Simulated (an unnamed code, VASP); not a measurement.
**Ga2Sb2CO in VASP and in the unnamed code**

INCAR

```
PREC = Accurate ; ENCUT = 520
EDIFF = 1E-7 ; ISMEAR = 0
SIGMA = 0.1 ; LREAL = False
LASPH = True ; NELM = 60
ALGO = Normal ; ISIF = 2
LWAVE = False ; LCHARG = True
LDIPOL = True ; IDIPOL = 3
DIPOL = 0.5 0.5 0.361 ; GGA = PE
IVDW = 12 ; LELF = True
LVHAR = True ; LVACPOTAV = True
NBANDS = 32
```

Contents of KPOINTS:

```
Automatic mesh
0
Gamma
  6 6 1
```

Contents of POSCAR:

```
Ga2Sb2CO
1.0
    4.3343814621      0.0000000000      0.0000000000
   -2.1671907311      3.7536844559      0.0000000000
    0.0000000000      0.0000000000     23.3197422777
Sb Ga O C
2 2 1 1
Direct
    0.0000000000      0.0000000000      0.1715284823
    0.3333333333      0.6666666667      0.3301590654
    0.3333333333      0.6666666667      0.2094685204
    0.6666666667      0.3333333333      0.3632005095
    1.5555555556      0.5555555556      0.5218643557
    1.5555555556      0.5555555556      0.5711787943
```

Input for the unnamed code:

```yaml
crystal:
  lattice:
    - [4.3343814621, 0.0, 0.0]
    - [-2.1671907311, 3.7536844559, 0.0]
    - [0.0, 0.0, 23.3197422777]
  atoms:
    - { symbol: Sb, position: [0.0, 0.0, 0.1715284823] }
    - { symbol: Ga, position: [0.3333333333, 0.6666666667, 0.2094685204] }
    - { symbol: Sb, position: [0.3333333333, 0.6666666667, 0.3301590654] }
    - { symbol: Ga, position: [0.6666666667, 0.3333333333, 0.3632005095] }
    - { symbol: O, position: [1.5555555556, 0.5555555556, 0.5218643557] }
    - { symbol: C, position: [1.5555555556, 0.5555555556, 0.5711787943] }
basis:
  ecutwfc: 420
kpoints:
  mp_grid: { grid: [6, 6, 1] }
hamiltonian:
  xc: pbe
  pseudopotentials: { kind: paw, paw: { folder: soft_1 } }
  dispersion: d3bj
scf:
  occupations: { method: gaussian, width: 0.1 }
output:
  forces: true
  eigenvalues: true
efield:
  axis: 3
  dipole_correction: true
  ramp_width: 0.04
```

Alike in both runs: task single point; functional PBE; dispersion D3(BJ); k mesh 6 × 6 × 1; occupations gaussian, width 0.1 eV; no spin polarisation.

|  | VASP | unnamed code |
| --- | --- | --- |
| version | VASP 6.6.1 | unnamed code |
| potentials or method | VASP PAW PBE potentials, release 64 (Sb, Ga_d, O, C) | scalar-relativistic, plane waves, PAW |
| plane-wave cutoff (eV) | 520 | 420 |
| valence electrons in the cell | 46 | 66 |

```tsv
	VASP	unnamed code	unnamed code less VASP
gap on the k mesh at the Fermi level (eV)	0.05	0.04	-0.004
least direct gap on the mesh (eV)	0.13	0.14	+0.005
rms of the force components (eV/Å)	0.241	0.508	+0.2676
```

One of these differences is far larger than is usual between the two programs; its cause wasn't traced. VASP's potentials hold 46 valence electrons a cell and the unnamed code's 66, so a difference there can come from the potentials and not from the codes.

Neither program's run includes spin-orbit coupling. Noted on VASP's run: the standard files for N, O and F lose accuracy on very short bonds.

How long it took:

- unnamed code: 31 s of wall time on 1 thread of an Arm Neoverse V2, started by `dft run input.yaml --threads 1 --pin off --max-ram 3072MiB --backend cpu --events-out ev --progress --plain --runs-dir out`.

Each run was timed once on a shared host, so it is rough. A time includes anything else that the run computed. The unnamed code was a development build. These times show the scale of the cost.
